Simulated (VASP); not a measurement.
Runs of VASP 6.6.1 on NiO (rocksalt type). The structure is that of space group Fm-3m (No. 225), or close to it. The cells are those of the table. 

```csv
task,cell,gap on the mesh (eV),pressure (GPa),moment (μB)
electric field gradients,"a = 2.952 Å, angles 60.0°, 2 atoms",none,4.9,1.70
single point,"a = 3.040 Å, angles 60.0°, 2 atoms",none,(c),1.89
single point,"a = 3.011 Å, angles 60.0°, 2 atoms",none,-5.1,1.84
single point,"a = 2.982 Å, angles 60.0°, 2 atoms",none,(a),(b)
single point,"a = 2.952 Å, angles 60.0°, 2 atoms",none,4.8,1.70
```

Alike in all rows: level PBE; potentials or basis VASP PAW PBE potentials, release 64 (Ni, O); spin collinear, ferromagnetic start; k mesh 16 × 16 × 16; cutoff (eV) 520; smearing fermi-dirac 0.03 eV.

Q: Fill in the values left out.

A: (a) -0.4; (b) 1.78; (c) -9.1.

Caveats: a cell with one magnetic atom can't hold antiferromagnetic order, which such compounds often take; semilocal functionals often make such compounds metallic where correlation or magnetic order opens a gap, which also shifts bond lengths.

A gap of «none» marks levels without a gap at the run's occupations.

Timing: 5 timed runs behind this (inputs of 2 atoms) needed 2 to 3.4 min of wall time each (median 2.7 min), on one MPI rank of AMD EPYC 7R43 (Zen 3). Launch command: `mpirun -np 1 vasp_std > vasp.out`. The hosts were shared with other jobs.
